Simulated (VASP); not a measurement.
# NaAl2O3: relaxation of cell and atoms with PBE

NaAl2O3:

```xyz
6
Lattice="3.6394 0.0000 0.0000 -1.8197 3.1519 0.0000 0.0000 0.0000 7.4401" Properties=species:S:1:pos:R:3 pbc="T T T"
Na    0.0000    0.0000    3.7201
Al    0.0000    0.0000    6.6353
Al    0.0000    0.0000    0.8048
O     1.4328    0.0000    3.7201
O    -0.7164    1.2408    3.7201
O     1.1033    1.9110    3.7201
```

The cell was generated, and may not be a known phase.

| Item | Value |
| --- | --- |
| Program | VASP 6.6.1 |
| Task | relaxation of cell and atoms |
| Functional | PBE |
| Potentials or basis | VASP PAW PBE potentials, release 64 (Na_pv, Al, O) |
| Cutoff | 600 eV |
| k mesh | 5 × 5 × 2 |
| Occupations | gaussian, width 0.2 eV |
| Spin | no spin polarisation |
| Dipole correction | no |
| Further INCAR settings | ALGO = Normal; EDIFF = 1e-07; IBRION = 2; EDIFFG = -0.08; NSW = 36; ISIF = 3 |

| Property | Result |
| --- | --- |
| Relaxed volume | 20.89 Å³/atom |
| Relaxed cell | a = 4.221 Å, b = 4.221 Å, c = 8.122 Å, α = 90.00°, β = 90.00°, γ = 120.00° |
| Space group after relaxing (to 0.1 Å) | P6/mmm (No. 191) |
| Energy gained by relaxing | 3514.9 meV/atom |
| Ionic steps | 17 |
| Pressure after relaxing | 0.1 GPa |
| Largest force after relaxing | 0.027 eV/Å |
| Band gap on the k mesh | zero (an odd number of electrons rules out a gap without spin polarisation) |

Forces in eV/Å, atoms in the order of the input:
```
Na   0.000  0.000  0.000
Al   0.000  0.000 -0.004
Al   0.000  0.000  0.004
O    0.027  0.000  0.000
O   -0.014  0.023  0.000
O   -0.014 -0.023  0.000
```

Stress tensor (GPa, compression positive):
```
0.02 0.00 0.00
0.00 0.02 0.00
0.00 0.00 0.18
```

Step by step:
```
step  energy change (eV)  largest force (eV/Å)  pressure (GPa)  volume (Å³)
   1              0.0000               26.1862           83.91        85.35
   2            -12.5598                7.7460            1.34       214.38
   3            -14.8073                6.3566            0.97       195.79
   4            -16.1172                5.5362            0.71       183.17
   5            -20.3676                2.2706            3.05       125.81
   6            -20.1573                0.5031           13.19       104.27
   7            -20.5865                1.4321            5.24       118.01
   8            -20.6153                1.0506            6.29       115.22
   9            -20.6127                1.1413            6.02       115.88
  10            -21.0190                0.3856           -0.15       127.32
  11            -21.0239                0.3549           -0.78       128.95
  12            -21.0495                0.3283           -0.46       127.55
  13            -21.0742                0.2196            0.48       124.10
  14            -21.0744                0.2331            0.38       124.42
  15            -21.0832                0.1372            0.11       125.01
  16            -21.0863                0.0806           -0.14       125.61
  17            -21.0895                0.0271            0.07       125.33
```

Final structure:
```
Na Al O
1.0
     4.22128    0.00000    0.00000
    -2.11064    3.65574    0.00000
     0.00000    0.00000    8.12170
Na Al O
1 2 3
Cartesian
  0.0000 0.0000 4.0608
  0.0000 0.0000 6.7374
  0.0000 0.0000 1.3843
  2.1075 0.0000 4.0608
  3.1676 1.8251 4.0608
  1.0569 1.8306 4.0608
```

Levels at points of the mesh, in eV from the Fermi level:
| k point | band 12 | band 13 | band 14 | band 15 | band 16 | band 17 | band 18 | band 19 |
| --- | --- | --- | --- | --- | --- | --- | --- | --- |
| (0.00, 0.00, 0.00) | -1.72 | -0.23 | -0.23 | 0.18 | 1.44 | 2.58 | 2.58 | 3.32 |
| (0.00, 0.00, 0.50) | -3.23 | -0.23 | -0.23 | 1.38 | 1.44 | 2.58 | 2.58 | 3.25 |

Run time: 9.1 min on 1 thread of Intel Xeon 8481C (shared host), peak memory 0.23 GiB.

Caveat: the k points lie up to 0.39 Å⁻¹ apart in the final cell, too coarse for converged energies and pressures of a metal; the volume moved by over 15 % at a fixed basis, so the end points are rough; an odd number of electrons without spin polarisation forces a metal; a magnetic or distorted state may lie lower.
